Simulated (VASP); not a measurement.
# CmFeSi: single point with PBEsol

CmFeSi:

```
Cm Fe Si
1.0
     4.01343    0.00000    0.00000
    -2.00672    3.47573    0.00000
     0.00000    0.00000    3.78052
Cm Fe Si
1 1 1
Direct
  0.00000 0.00000 0.00000
  0.66667 0.33333 0.50000
  0.33333 0.66667 0.50000
```

```json
{
  "Program": "VASP 6.6.1",
  "Task": "single point",
  "Functional": "PBEsol",
  "Potentials or basis": "VASP PAW PBE potentials, release 64 (Cm, Fe, Si)",
  "Cutoff": "520 eV",
  "k mesh": "10 × 10 × 8",
  "Occupations": "gaussian, width 0.05 eV",
  "Spin": "collinear spin, ferrimagnetic start",
  "Starting moments": "[7.25, -1.26, 0.0] μB"
}
```

```json
{
 "Pressure": "-0.5 GPa",
 "Net moment": "-5.71 μB per cell",
 "Site moments": "Cm -6.63; Fe +1.24; Si +0.02 μB",
 "Valence electrons inside the program's atomic spheres": "Cm 16.29; Fe 7.38; Si 1.71"
}
```

Stress tensor (GPa, compression positive):
```
-0.44  0.00  0.00
 0.00 -0.44  0.00
 0.00  0.00 -0.69
```

Levels at points of the mesh, in eV from the Fermi level:
Spin up:
| k point | band 8 | band 9 | band 10 | band 11 | band 12 | band 13 | band 14 | band 15 | band 16 | band 17 |
| --- | --- | --- | --- | --- | --- | --- | --- | --- | --- | --- |
| (0.00, 0.00, 0.00) | -2.77 | -1.48 | -1.48 | 0.23 | 0.29 | 0.59 | 0.59 | 1.61 | 1.61 | 1.66 |
| (0.50, 0.00, 0.00) | -2.13 | -2.10 | -1.78 | -1.63 | -0.19 | 0.73 | 0.91 | 1.34 | 1.48 | 1.63 |
| (0.00, 0.00, 0.50) | -3.31 | -1.81 | -1.81 | -1.05 | 0.74 | 0.74 | 0.97 | 1.48 | 1.74 | 1.74 |
| (0.50, 0.00, 0.50) | -2.16 | -1.41 | -1.40 | -1.34 | -0.94 | -0.18 | 0.53 | 1.43 | 1.49 | 1.58 |
Spin down:
```tsv
k point	band 16	band 17	band 18	band 19	band 20	band 21
(0.00, 0.00, 0.00)	-0.18	-0.18	0.82	0.82	1.30	1.51
(0.50, 0.00, 0.00)	-1.02	-0.88	-0.41	1.09	1.20	1.43
(0.00, 0.00, 0.50)	-1.32	-1.32	0.59	2.39	2.39	3.03
(0.50, 0.00, 0.50)	-0.53	-0.40	-0.35	0.01	0.45	0.54
```

Run time: 5 min on 1 thread of Intel(R) Xeon(R) 6975P-C (Granite Rapids), with other jobs on the host, peak memory 0.34 GiB.

Caveat: the magnetic or orbital state may not be the lowest; the PAW data sets were made with another functional, which shifts forces and pressure a little; spin-orbit coupling is left out, which moves the levels of the heavy elements. The state reached can hang on the start; a lower one may exist.
